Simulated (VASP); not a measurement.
Write the native input for VASP 6.6.1 that does the following.

```yaml
Task: single point
Functional: BLYP
Potentials_or_basis: VASP PAW PBE potentials, release 64 (Mn_pv)
Cutoff: 520 eV
k_mesh: 10 × 10 × 14
Occupations: fermi-dirac, width 0.1 eV
Spin: no spin polarisation
Dipole_correction: no
Further_INCAR_settings: ALGO = Normal; EDIFF = 1e-06; NBANDS = 26
```

The structure of Mn lies in POSCAR:

```
Mn
1.0
    4.0497870985      0.0000000000      0.0000000000
   -2.0248935492      3.5072185073      0.0000000000
    0.0000000000      0.0000000000      2.5535755583
Mn
3
Direct
    1.0000000000      0.0000000000      0.0000000000
    0.3333333333      0.6666666667      0.5000000000
    0.6666666667      0.3333333333      0.5000000000
```

This isn't the form of Mn at room conditions, which is a 58-atom cubic cell.

These files were run (other wordings do the same):

INCAR

```
SYSTEM = Mn
PREC = Accurate
ENCUT = 520
EDIFF = 1E-6
ISMEAR = -1
SIGMA = 0.1
LREAL = .False.
LASPH = .True.
NELM = 100
ALGO = Normal
ISIF = 2
LWAVE = .False.
LCHARG = .False.
GGA = B5
ALDAX = 1.0
AGGAX = 1.0
AGGAC = 1.0
ALDAC = 0.0
NBANDS = 26
```

KPOINTS

```
regular mesh
0
Gamma
  10 10 14
  0 0 0
```

Potentials or basis: VASP PAW PBE potentials, release 64 (Mn_pv).

Command:

```console
$ cat potpaw_PBE.64/Mn_pv/POTCAR > POTCAR
$ mpirun -np 1 vasp_std > vasp.out
```

Results of the run:

```
Pressure               : -15.6 GPa
Band gap on the k mesh : zero (an odd number of electrons rules out a gap without spin polarisation)
```

Caveat: the cell stands under tension; the PAW data sets were made with another functional, which shifts forces and pressure a little; the run has no spin polarisation.

Run time: 58 s on 1 thread of Intel(R) Xeon(R) 6975P-C (Granite Rapids), on a shared host, peak memory 0.19 GiB.
